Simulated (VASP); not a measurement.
MgGa35N35 (a cell with a defect): single point with PBE

System: MgGa35N35 (a cell with a defect).

```
Ga N Mg
1.0
     9.65586    0.00000    0.00000
    -4.82793    8.36222    0.00000
     0.00000    0.00000   10.48707
Ga N Mg
35 35 1
Direct
  0.22449 0.11134 0.24746
  0.08992 0.18007 0.51325
  0.22601 0.11048 0.75205
  0.10826 0.21786 0.99479
  0.22413 0.44565 0.20499
  0.09001 0.57795 0.51322
  0.22467 0.44599 0.75218
  0.10834 0.55871 0.99485
  0.22458 0.78047 0.24751
  0.11038 0.88927 0.50016
  0.22612 0.78288 0.75206
  0.10994 0.88914 0.00015
  0.55569 0.11159 0.25010
  0.44882 0.22459 0.50127
  0.55559 0.11148 0.75083
  0.44534 0.22284 0.00007
  0.55789 0.44252 0.24935
  0.55490 0.44434 0.75125
  0.44988 0.55923 0.99437
  0.55802 0.78291 0.24935
  0.44888 0.89294 0.50127
  0.55497 0.77794 0.75133
  0.44539 0.89111 0.00011
  0.88784 0.11098 0.24793
  0.77582 0.22188 0.50170
  0.88386 0.10890 0.75220
  0.77645 0.22234 0.00051
  0.88794 0.44388 0.24792
  0.77341 0.55474 0.49921
  0.88392 0.44196 0.75212
  0.77800 0.55721 0.00005
  0.88912 0.77799 0.24914
  0.77353 0.88644 0.49934
  0.88853 0.77768 0.74986
  0.77806 0.88892 0.00005
  0.22499 0.11365 0.43710
  0.11044 0.22023 0.18779
  0.22262 0.11103 0.93844
  0.11064 0.22196 0.69089
  0.11070 0.55748 0.18779
  0.22096 0.44463 0.94246
  0.11077 0.55611 0.69076
  0.22498 0.77971 0.43717
  0.11147 0.88926 0.18868
  0.22275 0.78001 0.93848
  0.11146 0.88932 0.68742
  0.55617 0.11234 0.43823
  0.44459 0.22182 0.18746
  0.55572 0.11214 0.93825
  0.44521 0.22265 0.68865
  0.55780 0.43874 0.43412
  0.44903 0.55842 0.18871
  0.55663 0.44446 0.93914
  0.44253 0.55493 0.69583
  0.55823 0.78813 0.43404
  0.44469 0.89024 0.18749
  0.55677 0.78083 0.93919
  0.44527 0.88991 0.68871
  0.89024 0.11480 0.43696
  0.77823 0.22261 0.18873
  0.88718 0.11094 0.93856
  0.77771 0.22232 0.68848
  0.89010 0.44327 0.43703
  0.77958 0.55652 0.18778
  0.88726 0.44436 0.93852
  0.77759 0.55560 0.68727
  0.88904 0.77848 0.43814
  0.77963 0.89002 0.18777
  0.88898 0.77854 0.93761
  0.77762 0.88892 0.68732
  0.47050 0.56959 0.50649
```

| Item | Value |
| --- | --- |
| Program | VASP 6.6.1 |
| Task | single point |
| Functional | PBE |
| Potentials or basis | VASP PAW PBE potentials, release 64 (Ga_d, N, Mg) |
| Cutoff | 520 eV |
| k mesh | 1 × 1 × 1, shifted |
| Occupations | gaussian, width 0.01 eV |
| Spin | no spin polarisation |

```yaml
Largest_force: 0.033 eV/Å
```

Forces on the atoms (eV/Å):
```
Ga   0.001 -0.002 -0.001
Ga   0.000 -0.001 -0.001
Ga   0.008 -0.003  0.005
Ga  -0.001 -0.014  0.001
Ga   0.004  0.003 -0.010
Ga   0.000  0.000  0.001
Ga   0.017  0.010 -0.019
Ga  -0.016  0.009  0.003
Ga   0.000  0.002 -0.003
Ga  -0.010 -0.008  0.002
Ga   0.003  0.010  0.005
Ga   0.001 -0.002  0.000
Ga   0.000  0.001  0.000
Ga   0.005  0.008 -0.005
Ga  -0.004 -0.001  0.002
Ga   0.003  0.000  0.000
Ga   0.000 -0.002  0.015
Ga  -0.003  0.000 -0.001
Ga   0.012  0.008  0.004
Ga  -0.002 -0.001  0.012
Ga   0.011 -0.005 -0.004
Ga  -0.002 -0.003 -0.002
Ga   0.000  0.001  0.001
Ga  -0.006 -0.002 -0.009
Ga  -0.008 -0.003  0.000
Ga  -0.007 -0.003  0.005
Ga  -0.003 -0.002 -0.003
Ga  -0.004 -0.002 -0.009
Ga  -0.008  0.006  0.002
Ga  -0.005 -0.004  0.005
Ga   0.001  0.000  0.002
Ga   0.000  0.002  0.000
Ga   0.000 -0.011  0.003
Ga  -0.001  0.001  0.006
Ga  -0.002  0.000  0.000
N   -0.013  0.012  0.002
N    0.000  0.008  0.015
N   -0.004  0.004 -0.001
N   -0.001  0.002 -0.014
N    0.009 -0.005  0.014
N   -0.004 -0.001  0.005
N    0.001 -0.004 -0.014
N    0.006 -0.014 -0.002
N   -0.001  0.000  0.008
N    0.002 -0.004 -0.004
N   -0.001  0.000 -0.006
N    0.000 -0.001  0.001
N   -0.004  0.002  0.004
N    0.001  0.000 -0.001
N   -0.003  0.000 -0.004
N   -0.015 -0.009 -0.009
N   -0.010 -0.004  0.004
N    0.002 -0.003 -0.001
N   -0.021 -0.013 -0.009
N   -0.015 -0.004 -0.011
N    0.000 -0.008  0.005
N   -0.002  0.001  0.001
N   -0.001 -0.002 -0.005
N    0.018  0.015  0.001
N    0.007  0.004  0.008
N    0.004  0.004 -0.003
N    0.004  0.002 -0.007
N    0.022  0.006 -0.001
N    0.000  0.002  0.004
N    0.006 -0.002 -0.004
N    0.002  0.002 -0.006
N    0.003  0.002  0.001
N    0.002  0.000  0.005
N    0.000  0.002  0.005
N    0.001  0.001 -0.005
Mg   0.027  0.011  0.017
```

Levels at points of the mesh, in eV from the Fermi level:
```
           k point  band 313  band 314  band 315  band 316  band 317  band 318
(0.25, 0.25, 0.25)     -0.32     -0.14     -0.09      1.56      3.33      3.53
```

Wall time 18 min on 1 thread of Intel(R) Xeon(R) Platinum 8259CL CPU @ 2.50GHz (Skylake/Cascade Lake), on a shared host, peak memory 0.93 GiB.

Caveat: the cell carries a net charge on a neutralising background, which shifts energy and pressure; the cell is charged against a uniform background, so pressure and absolute levels hang on convention.
